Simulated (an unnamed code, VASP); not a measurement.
## V in VASP and in the unnamed code

```
V
1.0
    -1.46365    1.46365    1.46365
     1.46365   -1.46365    1.46365
     1.46365    1.46365   -1.46365
V
1
Cartesian
  0.0000 0.0000 0.0000
```

Alike in both runs: task single point; functional LDA; k mesh 25 × 25 × 25; occupations fermi-dirac, width 0.1 eV; no spin polarisation.

```csv
,VASP,unnamed code
version,VASP 6.6.1,unnamed code
potentials or method,"VASP PAW LDA potentials, release 64 (V_sv), cutoff 520 eV","plane waves (420 eV) with PAW, scalar-relativistic"
valence electrons in the cell,13,13
```

|  | VASP | unnamed code | unnamed code less VASP |
| --- | --- | --- | --- |
| pressure (GPa) | 0.5 | 0.0 | -0.50 |

LDA's correlation is that of Perdew and Zunger in VASP and of Perdew and Wang (1992) in the unnamed code.

Time and hardware:

|  | VASP | unnamed code |
| --- | --- | --- |
| wall time | not given | 2.1 s |
| run on | 1 core | 2 threads |
| processor | Intel Xeon 8259CL | Arm Neoverse V2 |
| launch command | `mpirun -np 1 vasp_std > vasp.out` | `dft run input.yaml --threads 2 --pin off --max-ram 5120MiB --backend cpu --events-out ev --progress --plain --runs-dir out` |

Each run was timed once on a host shared with other jobs, which can slow it. A time includes anything else that the run computed. The unnamed code was a development build. These times show the scale of the cost.
